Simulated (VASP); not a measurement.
Wanted: the native input for a VASP 6.6.1 run.

| Item | Value |
| --- | --- |
| Task | relaxation of cell and atoms |
| Functional | PBE |
| Potentials or basis | VASP PAW PBE potentials, release 64 (Pr_3, Sc_sv, O), 4f in core |
| Cutoff | 600 eV |
| k mesh | 4 × 4 × 4 |
| Occupations | gaussian, width 0.2 eV |
| Spin | no spin polarisation |
| Dipole correction | no |
| Further INCAR settings | ALGO = Normal; EDIFF = 1e-07; IBRION = 2; EDIFFG = -0.08; NSW = 36; ISIF = 3 |

The structure of PrScO lies in POSCAR:

```
PrScO
1.0
    2.6037007300      1.5032473200      4.7141306400
   -2.6037007300      1.5032473200      4.7141306400
    0.0000000000     -3.0064946400      4.7141306400
Pr Sc O
2 2 2
Direct
    0.1634310800      0.1634310800      0.1634310800
    0.8365689200      0.8365689200      0.8365689200
    0.3329031600      0.3329031600      0.3329031600
    0.6670968400      0.6670968400      0.6670968400
    0.5000000000      0.5000000000      0.5000000000
    0.0000000000      0.0000000000      0.0000000000
```

The cell was generated, and may not be a known phase.

One way to write it, as run:

INCAR

```
PREC = Accurate ; ENCUT = 600
EDIFF = 1E-7 ; ISMEAR = 0
SIGMA = 0.2 ; LREAL = False
LASPH = True ; NELM = 200
ALGO = Normal ; ISIF = 3
LWAVE = False ; LCHARG = False
GGA = PE ; IBRION = 2
NSW = 36 ; EDIFFG = -0.08
GGA_COMPAT = False ; NELMIN = 4
LMAXMIX = 6
```

KPOINTS

```
Automatic mesh
0
Gamma
  4 4 4
```

Potentials or basis: VASP PAW PBE potentials, release 64 (Pr_3, Sc_sv, O), 4f in core.

The run is started by

```sh
$ cat potpaw_PBE.64/Pr_3/POTCAR potpaw_PBE.64/Sc_sv/POTCAR potpaw_PBE.64/O/POTCAR > POTCAR
$ mpirun -np 1 vasp_std > vasp.out
```

Results of the run:

```json
{
  "Relaxed volume": "24.39 Å³/atom",
  "Relaxed cell": "a = 6.313 Å, b = 6.313 Å, c = 6.313 Å, α = 52.44°, β = 52.44°, γ = 52.44°",
  "Space group after relaxing (to 0.1 Å)": "R-3m (No. 166)",
  "Energy gained by relaxing": "790.1 meV/atom",
  "Ionic steps": "17",
  "Pressure after relaxing": "-0.2 GPa",
  "Largest force after relaxing": "0.048 eV/Å",
  "Band gap on the k mesh": "zero (bands 28 and 29 overlap by 0.10 eV)"
}
```

Caveat: the k points lie up to 0.34 Å⁻¹ apart in the final cell; the volume moved by over 15 % at a fixed basis, so the end points are rough; spin-orbit coupling is left out, which moves the levels of the heavy elements; the 4f electrons are frozen in the core, so they carry no moment and show no levels; the run has no spin polarisation; the relaxation stopped at a loose force limit of 0.08 eV/Å, so its end isn't a converged minimum.

Run time: 17 min on 1 thread of AMD EPYC 9R45 96-Core Processor (Zen 5), on a shared host, peak memory 0.35 GiB.
